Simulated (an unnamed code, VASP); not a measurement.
## One calculation of Cd3InO, two programs

```
Cd In O
1.0
     3.92873    0.00000    0.00000
     0.00000    3.92873    0.00000
     0.00000    0.00000    6.68521
Cd In O
3 1 1
Cartesian
  0.0000 0.0000 4.7626
  1.9644 0.0000 2.9510
  0.0000 1.9644 2.9510
  0.0000 0.0000 0.1294
  0.0000 0.0000 3.1050
```

Alike in both runs: task relaxation of cell and atoms; functional PBE; k mesh 4 × 4 × 4; occupations gaussian, width 0.1 eV; no spin polarisation.

```csv
,VASP,unnamed code
version,VASP 6.6.1,unnamed code
potentials or method,"VASP PAW PBE potentials, release 64 (Cd, In_d, O), cutoff 600 eV","scalar-relativistic, plane waves, PAW"
valence electrons in the cell,55,79
```

|  | VASP | unnamed code | unnamed code less VASP |
| --- | --- | --- | --- |
| gap on the k mesh at the Fermi level, each at its own relaxed structure (eV) | none | none | - |
| relaxed volume (Å³/atom) | 28.20 | 29.64 | +1.441 |
| relaxed cell length with the largest relative difference (Å) | 4.012 | 4.208 | +0.1956 |

A gap of «none» marks a metal or a gap that the smearing closes. One of these differences is far larger than is usual between the two programs; its cause wasn't traced. VASP's potentials hold 55 valence electrons a cell and the unnamed code's 79, so a difference there can come from the potentials and not from the codes.

The k mesh is coarse, so the values compare programs but aren't converged. Noted on VASP's run: the volume moved by over 15 %.

Cost of the runs:

|  | VASP | unnamed code |
| --- | --- | --- |
| wall time | not given | 156 s |
| run on | 1 core | 1 thread |
| processor | Intel Xeon 6975P-C (Granite Rapids) | Arm Neoverse V2 |
| launch command | `mpirun -np 1 vasp_std > vasp.out` | `dft run input.yaml --threads 1 --pin off --max-ram 2560MiB --backend cpu --events-out ev --progress --plain --runs-dir out` |

Each time is that of a single run on a host shared with other jobs, which can slow it. The unnamed code's time covers its whole relaxation, of 14 steps. The unnamed code was a development build.
